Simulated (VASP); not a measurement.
Here is a VASP 6.6.1 calculation.

INCAR

```
ALGO = Normal
EDIFF = 1E-7
ENCUT = 520
GGA = PE
ISIF = 2
ISMEAR = 0
LASPH = T
LCHARG = T
LELF = T
LREAL = F
LVHAR = T
LWAVE = F
NBANDS = 28
NELM = 80
PREC = Accurate
SIGMA = 0.01
```

Contents of KPOINTS:

```
k-points
0
Gamma
  1 1 1
```

POSCAR

```
TlF
1.0
   11.7900000000      0.0000000000      0.0000000000
    0.0000000000      9.0000000000      0.0000000000
    0.0000000000      0.0000000000     12.6900000000
Tl F
2 2
Direct
    0.4998541100      0.5000000000      0.6457793500
    0.4998541100      0.5000000000      0.3546099300
    0.6180288400      0.5000000000      0.5001946400
    0.3816793900      0.5000000000      0.5001946400
```

Potentials or basis: VASP PAW PBE potentials, release 64 (Tl_d, F).

Run with:

```sh
$ cat potpaw_PBE.64/Tl_d/POTCAR potpaw_PBE.64/F/POTCAR > POTCAR
$ mpirun -np 1 vasp_gam > vasp.out
```

(1) Predict the gap between the frontier levels.

(2) Estimate the largest force.

## Answers

(1) 4.50 eV.

(2) 0.294 eV/Å.

Caveat: spin-orbit coupling is left out, which moves the levels of the heavy elements.

Run time: the PBE single point behind this (4 atoms in its input) needed 1.8 min (wall time) on one MPI rank of Intel Xeon Platinum 8488C (Sapphire Rapids). The host was shared with other jobs, which can slow a run.
